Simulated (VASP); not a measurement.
Here is a VASP 6.6.1 calculation.

The input POSCAR:

```
NaCl
1.0
    0.0000000000      2.8307258186      2.7936053146
    2.8307258186      0.0000000000      2.7936053146
    2.8307258186      2.8307258186      0.0000000000
Na Cl
1 1
Direct
    0.0000000000      0.0000000000      0.0000000000
    0.5000000000      0.5000000000      0.5000000000
```

INCAR.step1

```
SYSTEM = NaCl
ALGO = Normal
EDIFF = 1E-4
ENCUT = 520
GGA = PE
ISMEAR = 0
LASPH = .True.
LCHARG = .False.
LREAL = .False.
LWAVE = .True.
NBANDS = 14
NELM = 80
PREC = Accurate
SIGMA = 0.01
```

File INCAR.step2:

```
SYSTEM = NaCl
ALGO = Normal
EDIFF = 1E-7
ENCUT = 520
ISIF = 2
ISMEAR = 0
ISTART = 1
LASPH = .True.
LCHARG = .False.
LMIXTAU = .True.
LREAL = .False.
LWAVE = .False.
METAGGA = R2SCAN
NBANDS = 14
NELM = 80
PREC = Accurate
SIGMA = 0.01
```

The input KPOINTS:

```
k-points
0
Gamma
  8 8 8
  0 0 0
```

Potentials or basis: VASP PAW PBE potentials, release 64 (Na_pv, Cl).

Run with:

```console
$ cat potpaw_PBE.64/Na_pv/POTCAR potpaw_PBE.64/Cl/POTCAR > POTCAR
$ cp INCAR.step1 INCAR
$ mpirun -np 1 vasp_std > vasp.out
$ cp INCAR.step2 INCAR
$ mpirun -np 1 vasp_std > vasp.out
```

(1) Estimate the pressure.

(2) What does it give for the band gap on the k mesh?

Answers

(1) -0.6 GPa.

(2) 5.93 eV.

Caveat: the cell differs from its parent crystal (epitaxial xy strain +1.0%); the PAW data sets were made with another functional, which shifts forces and pressure a little.

Time and hardware: the r2SCAN single point behind this (2 atoms in its input) took 1.8 min of wall time on one MPI rank of AMD EPYC 9R45 (Zen 5). The host was shared with other jobs.
